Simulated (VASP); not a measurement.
Write the native input for VASP 6.6.1 that does the following.

```yaml
Task: relaxation of shape and atoms at fixed volume
Functional: PBE
Dispersion: D3(BJ)
Potentials_or_basis: VASP PAW PBE potentials, release 64 (Ga_d, Se)
Cutoff: 500 eV
k_mesh: 12 × 12 × 2
Occupations: gaussian, width 0.02 eV
Spin: no spin polarisation
Dipole_correction: no
Further_INCAR_settings: ALGO = Normal; EDIFF = 1e-07; IBRION = 2; EDIFFG = -0.01; NSW = 50; ISIF = 4
```

The structure of GaSe lies in POSCAR:

```
GaSe
1.0
    3.8243176461      0.0000000000      0.0000000000
   -1.9121588230      3.3119562337      0.0000000000
    0.0000000000      0.0000000000     16.4411527661
Ga Se
4 4
Direct
    0.3333333333      0.6666666667      0.1747219808
    0.6666666667      0.3333333333      0.6747219808
    0.3333333333      0.6666666667      0.3252780192
    0.6666666667      0.3333333333      0.8252780192
    0.3333333333      0.6666666667      0.6025549248
    0.6666666667      0.3333333333      0.1025549248
    0.3333333333      0.6666666667      0.8974450752
    0.6666666667      0.3333333333      0.3974450752
```

The input as run:

INCAR

```
SYSTEM = GaSe
PREC = Accurate
ENCUT = 500
EDIFF = 1E-7
ISMEAR = 0
SIGMA = 0.02
LREAL = .False.
LASPH = .True.
NELM = 120
ALGO = Normal
ISIF = 4
LWAVE = .False.
LCHARG = .False.
GGA = PE
IVDW = 12
IBRION = 2
NSW = 50
EDIFFG = -0.01
GGA_COMPAT = .False.
NELMIN = 4
```

KPOINTS

```
Automatic mesh
0
Gamma
  12 12 2
  0 0 0
```

Potentials or basis: VASP PAW PBE potentials, release 64 (Ga_d, Se).

The run is started by

```sh
$ cat potpaw_PBE.64/Ga_d/POTCAR potpaw_PBE.64/Se/POTCAR > POTCAR
$ mpirun -np 1 vasp_std > vasp.out
```

Results of the run:

* Energy gained by relaxing: 2.0 meV/atom
* Ionic steps: 10
* Pressure after relaxing: -1.1 GPa
* Band gap on the k mesh: 0.96 eV
* Dispersion energy per atom: -0.273 eV

It took 53 min on 1 thread of Oxide Virtual Turin-like Processor (shared host), peak memory 0.44 GiB.
